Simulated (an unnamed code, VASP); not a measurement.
# In3GaP4 in VASP and in the unnamed code

File POSCAR:

```
In3GaP4
1.0
    5.7923851571      0.0000000000      0.0000000000
    0.0000000000      5.7923851571      0.0000000000
    0.0000000000      0.0000000000      5.7923851571
Ga P In
1 4 3
Direct
    0.0000000000      0.0000000000      0.0000000000
    0.2388565405      0.2388565405      0.2388565405
    0.7611434595      0.7611434595      0.2388565405
    0.7611434595      0.2388565405      0.7611434595
    0.2388565405      0.7611434595      0.7611434595
    0.5000000000      0.5000000000      0.0000000000
    0.5000000000      0.0000000000      0.5000000000
    0.0000000000      0.5000000000      0.5000000000
```

INCAR.step1

```
SYSTEM = In3GaP4
ALGO = Normal
EDIFF = 1E-4
ENCUT = 520
GGA = PE
ISMEAR = 0
LASPH = .True.
LCHARG = .False.
LREAL = .False.
LWAVE = .True.
NBANDS = 46
NELM = 100
PREC = Accurate
SIGMA = 0.01
```

Contents of INCAR.step2:

```
SYSTEM = In3GaP4
ALGO = Normal
EDIFF = 1E-7
ENCUT = 520
ISIF = 2
ISMEAR = 0
ISTART = 1
LASPH = .True.
LCHARG = .True.
LELF = .True.
LMIXTAU = .True.
LREAL = .False.
LVHAR = .True.
LWAVE = .False.
METAGGA = R2SCAN
NBANDS = 46
NELM = 100
PREC = Accurate
SIGMA = 0.01
```

The input KPOINTS:

```
k-points
0
Gamma
  4 4 4
  0 0 0
```

Input for the unnamed code:

```yaml
crystal:
  lattice:
    - [5.7923851571, 0.0, 0.0]
    - [0.0, 5.7923851571, 0.0]
    - [0.0, 0.0, 5.7923851571]
  atoms:
    - { symbol: Ga, position: [0.0, 0.0, 0.0] }
    - { symbol: P, position: [0.2388565405, 0.2388565405, 0.2388565405] }
    - { symbol: In, position: [0.5, 0.5, 0.0] }
    - { symbol: P, position: [0.7611434595, 0.7611434595, 0.2388565405] }
    - { symbol: In, position: [0.5, 0.0, 0.5] }
    - { symbol: P, position: [0.7611434595, 0.2388565405, 0.7611434595] }
    - { symbol: In, position: [0.0, 0.5, 0.5] }
    - { symbol: P, position: [0.2388565405, 0.7611434595, 0.7611434595] }
kpoints:
  mp_grid: { grid: [4, 4, 4] }
  band_path:
    path: [[0.0, 0.0, 0.0], [0.0, 0.5, 0.0], [0.5, 0.5, 0.0], [0.5, 0.5, 0.5]]
    npoints: 1
hamiltonian:
  xc: r2scan
scf:
  occupations: { method: fixed }
  n_extra_bands: 6
output:
  forces: true
  stress: true
  eigenvalues: true
```

Alike in both runs: task single point; functional r2SCAN; k mesh 4 × 4 × 4; no spin polarisation.

```csv
,VASP,unnamed code
version,VASP 6.6.1,unnamed code
potentials or method,"VASP PAW PBE potentials, release 64 (Ga_d, P, In_d)","plane waves, PAW"
plane-wave cutoff (eV),520,500
occupations,"gaussian, width 0.01 eV",fixed
valence electrons in the cell,72,72
```

The unnamed code gave:

| Property | Result |
| --- | --- |
| gap on the k mesh at the Fermi level (eV) | 1.22 |
| pressure (GPa) | 0.0 |

**Question.** Estimate VASP's values.

**Answer.** gap on the k mesh at the Fermi level (eV): 1.22; pressure (GPa): -0.1.

VASP's potentials were made for PBE, not for r2SCAN.

How long it took:

- unnamed code: 14 s of wall time on 2 threads of an Arm Neoverse V1, started by `dft run input.yaml --threads 2 --pin off --max-ram 3686MiB --backend cpu --events-out ev --progress --plain --runs-dir out`.

Each run was timed once on a shared host, so it is rough. A run may also have computed things that aren't shown. The unnamed code was a development build.
